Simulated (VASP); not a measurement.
Set up this calculation in VASP 6.6.1, as the native input.

```
Task                   : relaxation of cell and atoms
Functional             : LDA
Potentials or basis    : VASP PAW LDA potentials, release 64 (V_sv, H)
Cutoff                 : 500 eV
k mesh                 : 16 × 16 × 16
Occupations            : gaussian, width 0.1 eV
Spin                   : no spin polarisation
Dipole correction      : no
Further INCAR settings : ALGO = Normal; EDIFF = 1e-07; IBRION = 2; EDIFFG = -0.005; NSW = 70; ISIF = 3
```

The structure of VH2 lies in POSCAR:

```
VH2
1.0
    0.0000000000      2.1050576317      2.1050576317
    2.1050576317      0.0000000000      2.1050576317
    2.1050576317      2.1050576317      0.0000000000
V H
1 2
Direct
    0.0000000000      0.0000000000      0.0000000000
    0.2500000000      0.2500000000      0.2500000000
    0.7500000000      0.7500000000      0.7500000000
```

One way to write it, as run:

INCAR

```
SYSTEM = VH2
PREC = Accurate
ENCUT = 500
EDIFF = 1E-7
ISMEAR = 0
SIGMA = 0.1
LREAL = .False.
LASPH = .True.
NELM = 120
ALGO = Normal
ISIF = 3
LWAVE = .False.
LCHARG = .False.
IBRION = 2
NSW = 70
EDIFFG = -0.005
GGA_COMPAT = .False.
NELMIN = 4
```

KPOINTS

```
regular mesh
0
Gamma
  16 16 16
  0 0 0
```

Potentials or basis: VASP PAW LDA potentials, release 64 (V_sv, H).

Run with:

```sh
$ cat potpaw_LDA.64/V_sv/POTCAR potpaw_LDA.64/H/POTCAR > POTCAR
$ mpirun -np 1 vasp_std > vasp.out
```

Results of the run:

```json
{
 "Relaxed volume": "5.89 Å³/atom",
 "Relaxed cell": "a = 2.924 Å, b = 2.924 Å, c = 2.924 Å, α = 60.00°, β = 60.00°, γ = 60.00°",
 "Space group after relaxing (to 0.1 Å)": "Fm-3m (No. 225)",
 "Energy gained by relaxing": "10.3 meV/atom",
 "Ionic steps": "3",
 "Pressure after relaxing": "0.1 GPa",
 "Band gap on the k mesh": "zero (an odd number of electrons rules out a gap without spin polarisation)"
}
```

Caveat: an odd number of electrons without spin polarisation forces a metal; a magnetic or distorted state may lie lower.

Run time: 30 s on 1 thread of Intel Xeon 8481C, on a shared host, peak memory 0.16 GiB.
